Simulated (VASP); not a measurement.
Si16O31 (a cell with a defect), 47 atoms in the cell. The cell holds a defect, 47 atoms: a = 10.098 Å, b = 10.098 Å, c = 10.098 Å, α = 119.58°, β = 119.58°, γ = 90.74°. 

* Program: VASP 6.6.1
* Task: single point
* Functional: PBE
* Potentials or basis: VASP PAW PBE potentials, release 64 (Si, O)
* Cutoff: 520 eV
* k mesh: 1 × 1 × 1
* Occupations: fermi-dirac, width 0.01 eV
* Spin: no spin polarisation
* Dipole correction: no
* Charge: 2
* Further INCAR settings: LREAL = Auto; ALGO = Normal; EDIFF = 1e-06; NBANDS = 154; NELECT = 248.0

Potentials or basis: VASP PAW PBE potentials, release 64 (Si, O).

The run is started by

```console
$ cat potpaw_PBE.64/Si/POTCAR potpaw_PBE.64/O/POTCAR > POTCAR
$ mpirun -np 1 vasp_gam > vasp.out
```

Hardware: 1 thread of Intel Xeon 8259CL (shared host).

**Question.** How long does it take, and how much memory?

**Answer.** It took 7.9 min on 1 thread of Intel Xeon 8259CL, on a shared host, peak memory 0.89 GiB. Counts: scf iterations 18, k points 1.
